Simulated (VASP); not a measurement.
Here is a VASP 6.6.1 calculation.

INCAR

```
SYSTEM = Al3SiNi
ALGO     = Fast           ! electronic algorithm
EDIFF    = 1E-7           ! SCF threshold, eV
EDIFFG   = -0.01          ! ionic threshold
ENCUT    = 600            ! plane-wave cutoff, eV
GGA      = PE             ! functional
IBRION   = 2              ! ionic algorithm
ISIF     = 3              ! what is computed and relaxed
ISMEAR   = 0              ! smearing method
LASPH    = .True.         ! aspherical terms in the spheres
LCHARG   = .False.        ! write CHGCAR
LREAL    = .False.        ! projectors in reciprocal space
LWAVE    = .False.        ! write WAVECAR
NELM     = 60             ! most SCF steps
NSW      = 100            ! ionic steps
PREC     = Accurate       ! precision mode
SIGMA    = 0.1            ! smearing width, eV
```

Contents of KPOINTS:

```
k-points
0
Gamma
  8 8 8
  0 0 0
```

Contents of POSCAR:

```
Al3SiNi
1.0
    4.6392619446      0.0000000000      0.0000000000
    0.0000000000      4.6392619446      0.0000000000
    0.0000000000      0.0000000000      4.6392619446
Al Si Ni
3 1 1
Direct
    0.0000000000      0.5000000000      0.5000000000
    0.5000000000      0.5000000000      0.0000000000
    0.5000000000      0.0000000000      0.5000000000
    0.5000000000      0.5000000000      0.5000000000
    0.0000000000      0.0000000000      0.0000000000
```

Potentials or basis: VASP PAW PBE potentials, release 64 (Al, Si, Ni).

Run with:

```bash
$ cat potpaw_PBE.64/Al/POTCAR potpaw_PBE.64/Si/POTCAR potpaw_PBE.64/Ni/POTCAR > POTCAR
$ mpirun -np 1 vasp_std > vasp.out
```

Problem. What does it give for the space group after relaxing (to 0.1 Å)?

Solution. Pm-3m (No. 221).

Problem. Predict the band gap on the k mesh.

Solution. Zero (an odd number of electrons rules out a gap without spin polarisation).

Problem. What does it give for the relaxed volume?

Solution. 20.69 Å³/atom.

Final structure:
```
Al Si Ni
1.0
     4.69423    0.00000    0.00000
     0.00000    4.69423    0.00000
     0.00000    0.00000    4.69423
Al Si Ni
3 1 1
Direct
  0.00000 0.50000 0.50000
  0.50000 0.50000 0.00000
  0.50000 0.00000 0.50000
  0.50000 0.50000 0.50000
  0.00000 0.00000 0.00000
```

Spin polarisation is off, so any magnetic state and its effect on volume and gap are missing.

Cost: the PBE cell relaxation behind this (5 atoms in its input) took 2.6 min of wall time on one MPI rank of Intel Xeon Platinum 8488C (Sapphire Rapids). The host was shared with other jobs.
